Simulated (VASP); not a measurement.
# SiC (F-43m) in VASP: single point with PBE0

Aim: the single point of SiC with PBE0.

Program: VASP 6.6.1. These are calculated values, not measurements. Logs are shortened: lines on timing, memory, paths and dates and some standing lists are left out, and cuts for length are marked.

## (1) The cell of the first run

It takes space group F-43m (No. 216, cubic). Conventional cell: a = 4.356 Å, b = 4.356 Å, c = 4.356 Å, α = 90.00°, β = 90.00°, γ = 90.00°. Within 2.5 Å of Si (site symmetry -43m) lie 4 C at 1.89 Å. C (site symmetry -43m) has 4 Si at 1.89 Å within 2.5 Å.

## (2) Single point, PBE0

Input file POSCAR:

```
SiC
1.0
    0.0000000000      2.1780523469      2.1780523469
    2.1780523469      0.0000000000      2.1780523469
    2.1780523469      2.1780523469      0.0000000000
Si C
1 1
Direct
    0.0000000000      0.0000000000      0.0000000000
    0.2500000000      0.2500000000      0.2500000000
```

Input file INCAR.step1:

```
SYSTEM = SiC
ALGO     = Normal         ! electronic algorithm
EDIFF    = 1E-5           ! SCF threshold, eV
ENCUT    = 520            ! plane-wave cutoff, eV
GGA      = PE             ! functional
ISIF     = 2              ! what is computed and relaxed
ISMEAR   = 0              ! smearing method
LASPH    = .True.         ! aspherical terms in the spheres
LREAL    = .False.        ! projectors in reciprocal space
LWAVE    = .True.         ! write WAVECAR
NBANDS   = 11             ! bands
NELM     = 100            ! most SCF steps
PREC     = Accurate       ! precision mode
SIGMA    = 0.01           ! smearing width, eV
```

Input file INCAR.step2:

```
SYSTEM = SiC
AEXX     = 0.25           ! exact-exchange fraction
ALGO     = Normal         ! electronic algorithm
EDIFF    = 1E-6           ! SCF threshold, eV
ENCUT    = 520            ! plane-wave cutoff, eV
GGA      = PE             ! functional
ISIF     = 2              ! what is computed and relaxed
ISMEAR   = 0              ! smearing method
ISTART   = 1            
LASPH    = .True.         ! aspherical terms in the spheres
LCHARG   = .True.         ! write CHGCAR
LELF     = .True.         ! ELF
LHFCALC  = .True.         ! exact exchange
LREAL    = .False.        ! projectors in reciprocal space
LVHAR    = .True.       
LWAVE    = .False.        ! write WAVECAR
NBANDS   = 11             ! bands
NELM     = 100            ! most SCF steps
PREC     = Accurate       ! precision mode
PRECFOCK = Normal       
SIGMA    = 0.01           ! smearing width, eV
```

Input file KPOINTS:

```
k-points
0
Gamma
  8 8 8
  0 0 0
```

Potentials or basis: VASP PAW PBE potentials, release 64 (Si, C).

The run is started by

```
$ cat potpaw_PBE.64/Si/POTCAR potpaw_PBE.64/C/POTCAR > POTCAR
$ cp INCAR.step1 INCAR
$ mpirun -np 1 vasp_std > vasp.out
$ cp INCAR.step2 INCAR
$ mpirun -np 1 vasp_std > vasp.out
```

OUTCAR:

```text
SYSTEM = SiC
   AEXX = 0.25
   EDIFF = 1E-6
   ENCUT = 520
   GGA = PE
   ISIF = 2
   ISMEAR = 0
   ISTART = 1
   LASPH = .True.
   LHFCALC = .True.
   LREAL = .False.
   NELM = 100
   PREC = Accurate
   PRECFOCK = Normal

 ion  position               nearest neighbor table
   1  0.000  0.000  0.000-   2 1.89   2 1.89   2 1.89   2 1.89
   2  0.250  0.250  0.250-   1 1.89   1 1.89   1 1.89   1 1.89

  LATTYP: Found a face centered cubic cell.
 ALAT       =     4.3561046938

  Lattice vectors:

 A1 = (   0.0000000000,   2.1780523469,   2.1780523469)
 A2 = (   2.1780523469,   0.0000000000,   2.1780523469)
 A3 = (   2.1780523469,   2.1780523469,   0.0000000000)

Analysis of symmetry for initial positions (statically):
=====================================================================
 Subroutine PRICEL returns:
 Original cell was already a primitive cell.

 Routine SETGRP: Setting up the symmetry group for a
 face centered cubic supercell.

 Subroutine GETGRP returns: Found 24 space group operations
 (whereof 24 operations were pure point group operations)
 out of a pool of 48 trial point group operations.

The static configuration has the point symmetry T_d .

Analysis of symmetry for dynamics (positions and initial velocities):
=====================================================================
 Subroutine PRICEL returns:
 Original cell was already a primitive cell.

 Routine SETGRP: Setting up the symmetry group for a
 face centered cubic supercell.

 Subroutine GETGRP returns: Found 24 space group operations
 (whereof 24 operations were pure point group operations)
 out of a pool of 48 trial point group operations.

The dynamic configuration has the point symmetry T_d .

 Subroutine INISYM returns: Found 24 space group operations
 (whereof 24 operations are pure point group operations),
 and found     1 'primitive' translations

----------------------------------------------------------------------------------------

                                     Primitive cell

  volume of cell :      20.6650

  direct lattice vectors                    reciprocal lattice vectors
     0.000000000  2.178052347  2.178052347    -0.229562894  0.229562894  0.229562894
     2.178052347  0.000000000  2.178052347     0.229562894 -0.229562894  0.229562894
     2.178052347  2.178052347  0.000000000     0.229562894  0.229562894 -0.229562894

  length of vectors
     3.080231169  3.080231169  3.080231169     0.397614596  0.397614596  0.397614596

  position of ions in fractional coordinates (direct lattice)
     0.000000000  0.000000000  0.000000000
[... 91 lines left out ...]
   EMIN   =  10.00;   EMAX   =-10.00  energy-range for DOS
   EFERMI =   0.00;   METHOD = LEGACY
   ISMEAR =     0;   SIGMA  =   0.01  broadening in eV -4-tet -1-fermi 0-gaus
   EFERMI_NEDOS =   21; number of points for ismear=-14 and -15
   IALGO  =     38    algorithm
   IMIX   =      1    mixing-type and parameters
     AMIX     =   0.40;   BMIX     =  1.00
     AMIX_MAG =   1.60;   BMIX_MAG =  1.00
  volume/ion in A,a.u.               =      10.33        69.73
  Fermi-wavevector in a.u.,A,eV,Ry     =   1.193145  2.254717 19.369182  1.423595
  Thomas-Fermi vector in A             =   2.329166
   LORBIT       =      0    0 simple, 1 ext, 2 COOP (PROOUT), +10 PAW based schemes
   GGA     = PE    functional components
   LHFCALC =     T    Hartree Fock is set to
   PRECFOCK=normal    Normal, Fast or Accurate (Low or Medium for compatibility)
   ENCUT4O =  -1.0   cutoff for four orbital integrals eV
   NKREDX  =     1    reduce k-point grid by
   NKREDY  =     1    reduce k-point grid by
   NKREDZ  =     1    reduce k-point grid by
   AEXX    =    0.2500 exact exchange contribution
   HFSCREEN=    0.0000 screening length (either q_TF or 0.3 A-1)
   HFSCREENC=   0.0000 screening length for correlation (either q_TF or 0.3 A-1)
   ENCUTFOCK=  -1.0 apply spherical cutoff to Coloumb kernel
   IVDW    =     0    specifies the selected vdW correction
   LEPSILON=     F    determine dielectric tensor
   LRPA    =     F    only Hartree local field effects (RPA)
 non-spin polarized calculation
 Gauss-broadening in eV      SIGMA  =   0.01
  energy-cutoff  :      520.00
  volume of cell :       20.66
 maximum number of plane-waves:       568
  NGX = 18; NGY = 18; NGZ = 18

 number of electron       8.0000001 magnetization

 Free energy of the ion-electron system (eV)
  ---------------------------------------------------
  ext. energy  EPLUGINS =         0.00000000
  ---------------------------------------------------
  free energy    TOTEN  =       -18.47744503 eV

  energy without entropy =      -18.47744503  energy(sigma->0) =      -18.47744503

 E-fermi :   7.2818     XC(G=0):  -8.9548

 val. band max:        7.1266363081   @ k =   0.0000   0.0000   0.0000
 cond. band min:      10.0889586654   @ k =   0.5000   0.5000   0.0000
 fundamental gap:      2.9623223574
 Fermi energy:         7.2817977018

 k-point     1 :       0.0000    0.0000    0.0000
  band No.  band energies     occupation
      1      -9.9257      2.00000
      2       7.1266      2.00000
      3       7.1266      2.00000
      4       7.1266      2.00000
      5      15.4286      0.00000
      6      16.4748      0.00000
      7      16.4748      0.00000
      8      16.4748      0.00000
      9      23.9975      0.00000
     10      23.9975      0.00000
     11      25.8862      0.00000
[... 309 lines left out ...]
 k-point    24 :      -0.3750    0.2500    0.1250
  band No.  band energies     occupation
      1      -5.3616      2.00000
      2      -1.5003      2.00000
      3       3.0480      2.00000
      4       4.6592      2.00000
      5      14.2685      0.00000
      6      16.4478      0.00000
      7      19.5984      0.00000
      8      20.5347      0.00000
      9      22.9920      0.00000
     10      25.8857      0.00000
     11      28.9318      0.00000

 [... further k-points ...]
[... 5 lines left out ...]
  --------------------------------------------------------------------------------------
  -------------------------------------------------------------------------------------
  Total       -0.2173496     -0.2173496     -0.2173496     -0.0000000      0.0000000     -0.0000000
  in kB      -16.8513426    -16.8513426    -16.8513426     -0.0000000      0.0000000     -0.0000000
  external PRESSURE =     -16.8513426 kB  Pullay stress =       0.0000000 kB

 VOLUME and BASIS-vectors are now :
 -----------------------------------------------------------------------------
  energy-cutoff  :      520.00
  volume of cell :       20.66
      direct lattice vectors                 reciprocal lattice vectors
     0.000000000  2.178052347  2.178052347    -0.229562894  0.229562894  0.229562894
     2.178052347  0.000000000  2.178052347     0.229562894 -0.229562894  0.229562894
     2.178052347  2.178052347  0.000000000     0.229562894  0.229562894 -0.229562894

 POSITION                                       TOTAL-FORCE (eV/Angst)
 -----------------------------------------------------------------------------------
      0.00000      0.00000      0.00000         0.000000      0.000000      0.000000
      1.08903      1.08903      1.08903        -0.000000     -0.000000     -0.000000
 -----------------------------------------------------------------------------------
    total drift:                                0.000000      0.000000      0.000000

  FREE ENERGIE OF THE ION-ELECTRON SYSTEM (eV)
  ---------------------------------------------------
  free  energy   TOTEN  =       -18.4774450267 eV

  energy  without entropy=      -18.4774450267  energy(sigma->0) =      -18.47744503
```

OUTCAR.step1:

```text
SYSTEM = SiC
   EDIFF = 1E-5
   ENCUT = 520
   GGA = PE
   ISIF = 2
   ISMEAR = 0
[... 558 lines left out ...]
      0.00000      0.00000      0.00000        -0.000000     -0.000000     -0.000000
      1.08903      1.08903      1.08903         0.000000      0.000000      0.000000
 -----------------------------------------------------------------------------------
    total drift:                                0.000000      0.000000      0.000000

  FREE ENERGIE OF THE ION-ELECTRON SYSTEM (eV)
  ---------------------------------------------------
  free  energy   TOTEN  =       -15.0560904061 eV

  energy  without entropy=      -15.0560904061  energy(sigma->0) =      -15.05609041
```

Wall time 24 min (1 thread of Intel Xeon (Emerald Rapids), shared host); peak memory 0.15 GiB.

Results:

```yaml
Free_energy: -18.4774 eV
Pressure: -1.7 GPa
Band_gap_on_the_k_mesh: 2.96 eV (least direct gap 6.48 eV)
```

Caveat: the PAW data sets were made with another functional, which shifts forces and pressure a little.
